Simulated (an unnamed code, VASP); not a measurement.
**One calculation of Ce2HfO6, two programs**

INCAR

```
PREC = Accurate
ENCUT = 520
EDIFF = 1E-6
ISMEAR = 0
SIGMA = 0.1
LREAL = False
LASPH = True
NELM = 80
ALGO = Normal
ISIF = 2
LWAVE = False
LCHARG = True
GGA = PE
LELF = True
LVHAR = True
NBANDS = 45
```

File KPOINTS:

```
regular mesh
0
Gamma
  6 6 2
```

POSCAR

```
Ce2HfO6
1.0
    3.9953454300      0.0000000000      0.0000000000
   -1.9976727100      3.4600706400      0.0000000000
    0.0000000000      0.0000000000      9.7865576400
Ce Hf O
2 1 6
Direct
    0.6666666700      0.3333333300      0.8333333300
    0.3333333300      0.6666666700      0.1666666700
    0.0000000000      0.0000000000      0.5000000000
    0.0000000000      0.0000000000      0.7500000000
    0.3333333300      0.6666666700      0.4166666700
    0.6666666700      0.3333333300      0.0833333300
    0.6666666700      0.3333333300      0.5833333300
    0.0000000000      0.0000000000      0.2500000000
    0.3333333300      0.6666666700      0.9166666700
```

Input for the unnamed code:

```yaml
crystal:
  lattice:
    - [3.99534543, 0.0, 0.0]
    - [-1.99767271, 3.46007064, 0.0]
    - [0.0, 0.0, 9.78655764]
  atoms:
    - { symbol: Ce, position: [0.66666667, 0.33333333, 0.83333333] }
    - { symbol: Ce, position: [0.33333333, 0.66666667, 0.16666667] }
    - { symbol: Hf, position: [0.0, 0.0, 0.5] }
    - { symbol: O, position: [0.0, 0.0, 0.75] }
    - { symbol: O, position: [0.33333333, 0.66666667, 0.41666667] }
    - { symbol: O, position: [0.66666667, 0.33333333, 0.08333333] }
    - { symbol: O, position: [0.66666667, 0.33333333, 0.58333333] }
    - { symbol: O, position: [0.0, 0.0, 0.25] }
    - { symbol: O, position: [0.33333333, 0.66666667, 0.91666667] }
basis:
  ecutwfc: 420
kpoints:
  mp_grid: { grid: [6, 6, 2] }
hamiltonian:
  xc: pbe
scf:
  occupations: { method: gaussian, width: 0.1 }
  lower_state_search: "off"
output:
  forces: true
  stress: true
  eigenvalues: true
```

Alike in both runs: task single point; functional PBE; k mesh 6 × 6 × 2; occupations gaussian, width 0.1 eV; no spin polarisation.

|  | VASP | unnamed code |
| --- | --- | --- |
| version | VASP 6.6.1 | unnamed code |
| potentials or method | VASP PAW PBE potentials, release 64 (Ce, Hf_pv, O) | scalar-relativistic, plane waves, PAW |
| plane-wave cutoff (eV) | 520 | 420 |
| valence electrons in the cell | 70 | 86 |

The unnamed code gave:

| Item | Value |
| --- | --- |
| gap on the k mesh at the Fermi level (eV) | 1.66 |
| least direct gap on the mesh (eV) | 1.67 |
| pressure (GPa) | -22.3 |
| traceless stress, the component that is largest in VASP (GPa) | -0.14 |
| rms of the force components (eV/Å) | 0.417 |

**Question.** Estimate VASP's values.

**Answer.** gap on the k mesh at the Fermi level (eV): 1.64; least direct gap on the mesh (eV): 1.66; pressure (GPa): -22.8; traceless stress, the component that is largest in VASP (GPa): -0.16; rms of the force components (eV/Å): 0.440.

Atom by atom the forces differ by 0.023 eV/Å (rms over components). The functional is the same, so the differences come from potentials, cutoffs and numerics. VASP's potentials hold 70 valence electrons a cell and the unnamed code's 86, so a difference there can come from the potentials and not from the codes.

Spin-orbit coupling is off throughout.

Run times:

- unnamed code: 5.2 s of wall time on 1 thread of an Intel Xeon 6975P-C (Granite Rapids), started by `dft run input.yaml --threads 1 --pin off --max-ram 2560MiB --backend cpu --events-out ev --progress --plain --runs-dir out`.

Each run was timed once on a shared host, so it is rough. A time includes anything else that the run computed. The unnamed code was a development build. These times show the scale of the cost.
